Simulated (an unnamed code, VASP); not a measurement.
## NbSiO4: VASP beside the unnamed code

Contents of INCAR:

```
ALGO     = Normal         # electronic algorithm
EDIFF    = 1E-7           # SCF threshold, eV
EDIFFG   = -0.01          # ionic threshold
ENCUT    = 600            # plane-wave cutoff, eV
GGA      = PE             # functional
IBRION   = 2              # ionic algorithm
ISIF     = 3              # what is computed and relaxed
ISMEAR   = 0              # smearing method
LASPH    = T              # aspherical terms in the spheres
LCHARG   = F              # write CHGCAR
LREAL    = F              # projectors in reciprocal space
LWAVE    = F              # write WAVECAR
NELM     = 80             # most SCF steps
NSW      = 100            # ionic steps
PREC     = Accurate       # precision mode
SIGMA    = 0.1            # smearing width, eV
```

The input KPOINTS:

```
k-points
0
Gamma
  12 12 8
```

File POSCAR:

```
NbSiO4
1.0
    3.3847946695      0.0000000000      0.0000000000
    0.0000000000      3.3847946695      0.0000000000
    0.0000000000      0.0000000000      4.8850601741
Nb Si O
1 1 4
Direct
    0.0000000000      0.0000000000      0.5000000000
    0.5000000000      0.5000000000      0.0000000000
    0.5000000000      0.0000000000      0.2379148309
    0.5000000000      0.0000000000      0.7620851691
    0.0000000000      0.5000000000      0.7620851691
    0.0000000000      0.5000000000      0.2379148309
```

Input for the unnamed code:

```yaml
crystal:
  lattice:
    - [3.3847946695, 0.0, 0.0]
    - [0.0, 3.3847946695, 0.0]
    - [0.0, 0.0, 4.8850601741]
  atoms:
    - { symbol: Nb, position: [0.0, 0.0, 0.5] }
    - { symbol: Si, position: [0.5, 0.5, 0.0] }
    - { symbol: O, position: [0.5, 0.0, 0.2379148309] }
    - { symbol: O, position: [0.5, 0.0, 0.7620851691] }
    - { symbol: O, position: [0.0, 0.5, 0.7620851691] }
    - { symbol: O, position: [0.0, 0.5, 0.2379148309] }
basis:
  ecutwfc: 420
kpoints:
  mp_grid: { grid: [12, 12, 8] }
hamiltonian:
  xc: pbe
scf:
  occupations: { method: gaussian, width: 0.1 }
output:
  forces: true
  stress: true
  eigenvalues: true
relax:
  adjacent_minimum: "off"
  f_tol: 0.01
  max_steps: 80
  cell: { stress_tol: 0.05 }
```

Change from the starting cell: species swapped into the CaSnF4 type (P4/mmm, No. 123).

Alike in both runs: task relaxation of cell and atoms; functional PBE; k mesh 12 × 12 × 8; occupations gaussian, width 0.1 eV; no spin polarisation.

|  | VASP | unnamed code |
| --- | --- | --- |
| version | VASP 6.6.1 | unnamed code |
| potentials or method | VASP PAW PBE potentials, release 64 (Nb_sv, Si, O) | scalar-relativistic, plane waves, PAW |
| plane-wave cutoff (eV) | 600 | 420 |
| valence electrons in the cell | 41 | 41 |

```tsv
	VASP	unnamed code	unnamed code less VASP
gap on the k mesh at the Fermi level, each at its own relaxed structure (eV)	none	none	-
relaxed volume (Å³/atom)	9.31	9.32	+0.009
relaxed length of the cell vector where the two differ most in proportion (Å)	3.381	3.382	+0.0011
```

A gap of «none» marks a metal or a gap that the smearing closes.

How long it took:

- unnamed code: 122 s of wall time on 1 thread of an Intel Xeon at 2.5 GHz (Skylake/Cascade Lake), started by `dft run input.yaml --threads 1 --pin off --max-ram 2560MiB --backend cpu --events-out ev --progress --plain --runs-dir out`.

Each time is that of a single run on a host shared with other jobs, which can slow it. The unnamed code's time covers its whole relaxation, of 5 steps. The unnamed code was a development build. These times show the scale of the cost.
